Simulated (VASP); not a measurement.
Write the native input for VASP 6.6.1 that does the following.

| Property | Result |
| --- | --- |
| Task | single point |
| Functional | HSE06 |
| Potentials or basis | VASP PAW PBE potentials, release 64 (Ga_d, N) |
| Cutoff | 520 eV |
| k mesh | 6 × 6 × 4 |
| Occupations | gaussian, width 0.01 eV |
| Spin | no spin polarisation |
| Dipole correction | no |
| Grid for exact exchange (PRECFOCK) | Normal |
| Further INCAR settings | ALGO = Normal; EDIFF = 1e-06; NBANDS = 26 |
| Share of exact exchange | 0.25 |
| Screening parameter | 0.2079 1/Å |

Crystal: GaN.

```
Ga N
1.0
     3.18258    0.00000    0.00000
    -1.59129    2.75619    0.00000
     0.00000    0.00000    5.18543
Ga N
2 2
Direct
  0.33333 0.66667 0.99919
  0.66667 0.33333 0.49919
  0.33333 0.66667 0.37581
  0.66667 0.33333 0.87581
```

One way to write it, as run:

POSCAR

```
GaN
1.0
    3.1825784914      0.0000000000      0.0000000000
   -1.5912892457      2.7561938231      0.0000000000
    0.0000000000      0.0000000000      5.1854260820
Ga N
2 2
Direct
    0.3333333333      0.6666666667     -0.0008058930
    0.6666666667      0.3333333333      0.4991941070
    0.3333333333      0.6666666667      0.3758058930
    0.6666666667      0.3333333333      0.8758058930
```

INCAR.step1

```
PREC     = Accurate       # precision mode
ENCUT    = 520            # plane-wave cutoff, eV
EDIFF    = 1E-5           # SCF threshold, eV
ISMEAR   = 0              # smearing method
SIGMA    = 0.01           # smearing width, eV
LREAL    = False          # projectors in reciprocal space
LASPH    = True           # aspherical terms in the spheres
NELM     = 80             # most SCF steps
ALGO     = Normal         # electronic algorithm
ISIF     = 2              # what is computed and relaxed
LWAVE    = True           # write WAVECAR
LCHARG   = False          # write CHGCAR
GGA      = PE             # functional
NBANDS   = 26             # bands
KPAR     = 2
```

INCAR.step2

```
PREC     = Accurate       # precision mode
ENCUT    = 520            # plane-wave cutoff, eV
EDIFF    = 1E-6           # SCF threshold, eV
ISMEAR   = 0              # smearing method
SIGMA    = 0.01           # smearing width, eV
LREAL    = False          # projectors in reciprocal space
LASPH    = True           # aspherical terms in the spheres
NELM     = 80             # most SCF steps
ALGO     = Normal         # electronic algorithm
ISIF     = 2              # what is computed and relaxed
LWAVE    = False          # write WAVECAR
LCHARG   = False          # write CHGCAR
GGA      = PE             # functional
LHFCALC  = True           # exact exchange
HFSCREEN = 0.2079         # screening, 1/A
PRECFOCK = Normal       
ISTART   = 1            
NBANDS   = 26             # bands
KPAR     = 2
```

KPOINTS

```
regular mesh
0
Gamma
  6 6 4
```

Potentials or basis: VASP PAW PBE potentials, release 64 (Ga_d, N).

Launch:

```bash
$ cat potpaw_PBE.64/Ga_d/POTCAR potpaw_PBE.64/N/POTCAR > POTCAR
$ cp INCAR.step1 INCAR
$ mpirun -np 2 vasp_std > vasp.out
$ cp INCAR.step2 INCAR
$ mpirun -np 2 vasp_std > vasp.out
```

It gave:

The pressure is -0.1 GPa, the largest force is 0.019 eV/Å and the band gap on the k mesh is 3.21 eV.

Caveat: the PAW data sets were made with another functional, which shifts forces and pressure a little.

It took 86 min on 2 MPI ranks on Intel(R) Xeon(R) Platinum 8259CL CPU @ 2.50GHz (Skylake/Cascade Lake) (shared host), peak memory 0.28 GiB a rank.
